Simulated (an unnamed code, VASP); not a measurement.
Two plane-wave programs on RbBr

POSCAR

```
RbBr
1.0
    0.0000000000      2.6483273584      2.6483273584
    2.6483273584      0.0000000000      2.6483273584
    2.6483273584      2.6483273584      0.0000000000
Rb Br
1 1
Direct
    0.0000000000      0.0000000000      0.0000000000
    0.5000000000      0.5000000000      0.5000000000
```

File INCAR.step1:

```
SYSTEM = RbBr
PREC     = Accurate       ! precision mode
ENCUT    = 520            ! plane-wave cutoff, eV
ISMEAR   = -1             ! smearing method
SIGMA    = 0.03           ! smearing width, eV
LREAL    = .False.        ! projectors in reciprocal space
LASPH    = .True.         ! aspherical terms in the spheres
NELM     = 60             ! most SCF steps
NBANDS   = 15             ! bands
GGA      = PE             ! functional
ALGO     = Normal         ! electronic algorithm
EDIFF    = 1E-4           ! SCF threshold, eV
LWAVE    = .True.         ! write WAVECAR
LCHARG   = .False.        ! write CHGCAR
```

File INCAR.step2:

```
SYSTEM = RbBr
PREC     = Accurate       ! precision mode
ENCUT    = 520            ! plane-wave cutoff, eV
EDIFF    = 1E-8           ! SCF threshold, eV
ISMEAR   = -1             ! smearing method
SIGMA    = 0.03           ! smearing width, eV
LREAL    = .False.        ! projectors in reciprocal space
LASPH    = .True.         ! aspherical terms in the spheres
NELM     = 60             ! most SCF steps
ALGO     = Normal         ! electronic algorithm
ISIF     = 2              ! what is computed and relaxed
LWAVE    = .False.        ! write WAVECAR
LCHARG   = .False.        ! write CHGCAR
METAGGA  = R2SCAN         ! meta-GGA
LMIXTAU  = .True.       
LEFG     = .True.       
NBANDS   = 15             ! bands
ISTART   = 1
```

KPOINTS

```
Automatic mesh
0
Gamma
  7 7 7
  0 0 0
```

Input for the unnamed code:

```yaml
crystal:
  lattice:
    - [0.0, 2.6483273584, 2.6483273584]
    - [2.6483273584, 0.0, 2.6483273584]
    - [2.6483273584, 2.6483273584, 0.0]
  atoms:
    - { symbol: Rb, position: [0.0, 0.0, 0.0] }
    - { symbol: Br, position: [0.5, 0.5, 0.5] }
kpoints:
  mp_grid: { grid: [7, 7, 7] }
  band_path:
    path:
      - [0.0, 0.0, 0.0]
      - [0.5, 0.0, 0.5]
      - [0.625, 0.25, 0.625]
      - [0.375, 0.375, 0.75]
      - [0.0, 0.0, 0.0]
      - [0.5, 0.5, 0.5]
      - [0.5, 0.25, 0.75]
      - [0.5, 0.0, 0.5]
    npoints: 6
scf:
  occupations: { method: fermi_dirac, width: 0.03 }
hamiltonian:
  xc: r2scan
  pseudopotentials: { kind: paw }
output:
  forces: true
  stress: true
  eigenvalues: true
  efg: { contact_densities: true }
  populations: true
```

Change from the starting cell: volume scaled by 0.45, PAW files.

Alike in both runs: task electric field gradients; functional r2SCAN; k mesh 7 × 7 × 7; occupations fermi-dirac, width 0.03 eV; no spin polarisation.

|  | VASP | unnamed code |
| --- | --- | --- |
| version | VASP 6.6.1 | unnamed code |
| potentials or method | VASP PAW PBE potentials, release 64 (Rb_sv, Br) | PAW with the unnamed code's default frozen-core files, scalar-relativistic |
| plane-wave cutoff (eV) | 520 | 500 |
| valence electrons in the cell | 16 | 16 |

|  | VASP | unnamed code | unnamed code less VASP |
| --- | --- | --- | --- |
| gap on the k mesh at the Fermi level (eV) | 2.73 | 2.74 | +0.001 |
| pressure (GPa) | 83.9 | 83.0 | -0.89 |

VASP's potentials were made for PBE, not for r2SCAN. Both programs put the cell under a high pressure, so it lies far from rest at this level.

Noted on VASP's run: the cell as given lies far from equilibrium.

Time and hardware:

|  | unnamed code | VASP |
| --- | --- | --- |
| wall time | 3.3 s | not given |
| run on | 1 thread | 1 core |
| processor | Intel Xeon Platinum 8488C (Sapphire Rapids) | Intel Xeon 6975P-C (Granite Rapids) |
| launch command | `dft run input.yaml --threads 1 --pin off --max-ram 2048MiB --backend cpu --events-out ev --progress --plain --runs-dir out` | `mpirun -np 1 vasp_std > vasp.out` |

Each run was timed once on a host shared with other jobs, which can slow it. A time includes anything else that the run computed. The unnamed code was a development build. These times show the scale of the cost.
